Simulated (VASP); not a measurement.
Write the native input for VASP 6.6.1 that does the following.

```
Task                   : single point
Functional             : PBE
Potentials or basis    : VASP PAW PBE potentials, release 64 (C_h, O_h)
Cutoff                 : 1000 eV
k mesh                 : 2 × 2 × 1
Occupations            : fermi-dirac, width 0.05 eV
Spin                   : no spin polarisation
Dipole correction      : no
Further INCAR settings : LREAL = Auto; ALGO = Normal; EDIFF = 1e-06; NBANDS = 57; NELMDL = -8
```

The structure of C19O lies in POSCAR:

```
C19O
1.0
    7.3980000000      0.0000000000      0.0000000000
   -3.6990000000      6.4068560000      0.0000000000
    0.0000000000      0.0000000000     11.0000000000
C O
19 1
Direct
   -0.0084562854     -0.0133302512      0.0696440909
    0.2151494124      0.0984707632      0.0696166364
   -0.0072385928      0.3208845337      0.0696523636
    0.2139437177      0.4314673219      0.0696502727
   -0.0075795830      0.6529984442      0.0696412727
    0.2142805585      0.7639244584      0.0696357273
    0.3260937174     -0.0124738249      0.0696029091
    0.5472912998      0.0981159870      0.0696304545
    0.3257473922      0.3196653710      0.0696312727
    0.5476522146      0.4306096469      0.0696371818
    0.3248909901      0.6533188821      0.0696446364
    0.5484744836      0.7651203648      0.0696484545
    0.6590889995     -0.0136611467      0.0696461818
    0.8809596541      0.0972815684      0.0696541818
    0.6582533968      0.3200304486      0.0696409091
    0.8818516669      0.4318214737      0.0696440909
    0.6594434642      0.6541940384      0.0696563636
    0.8806288632      0.7647916544      0.0696466364
    0.5231025355      0.2085651683      0.4088159091
    0.3571624777      0.1763528008      0.4212966364
```

The input as run:

INCAR

```
SYSTEM = C19O
PREC = Accurate ; ENCUT = 1000
EDIFF = 1E-6 ; ISMEAR = -1
SIGMA = 0.05 ; LREAL = Auto
LASPH = .TRUE. ; NELM = 120
ALGO = Normal ; ISIF = 2
LWAVE = .FALSE. ; LCHARG = .FALSE.
GGA = PE ; NBANDS = 57
GGA_COMPAT = .FALSE. ; NELMDL = -8
```

KPOINTS

```
regular mesh
0
G
  2 2 1
  0 0 0
```

Potentials or basis: VASP PAW PBE potentials, release 64 (C_h, O_h).

Run with:

```bash
$ cat potpaw_PBE.64/C_h/POTCAR potpaw_PBE.64/O_h/POTCAR > POTCAR
$ mpirun -np 1 vasp_std > vasp.out
```

Results of the run:

| Property | Result |
| --- | --- |
| Largest force | 0.026 eV/Å |
| Band gap on the k mesh | 0.12 eV |

Caveat: the k points lie up to 0.49 Å⁻¹ apart; there is no dipole correction, which matters where the two faces differ.

It took 11 min on 1 thread of Intel(R) Xeon(R) 6975P-C (Granite Rapids), on a shared host, peak memory 1.4 GiB.
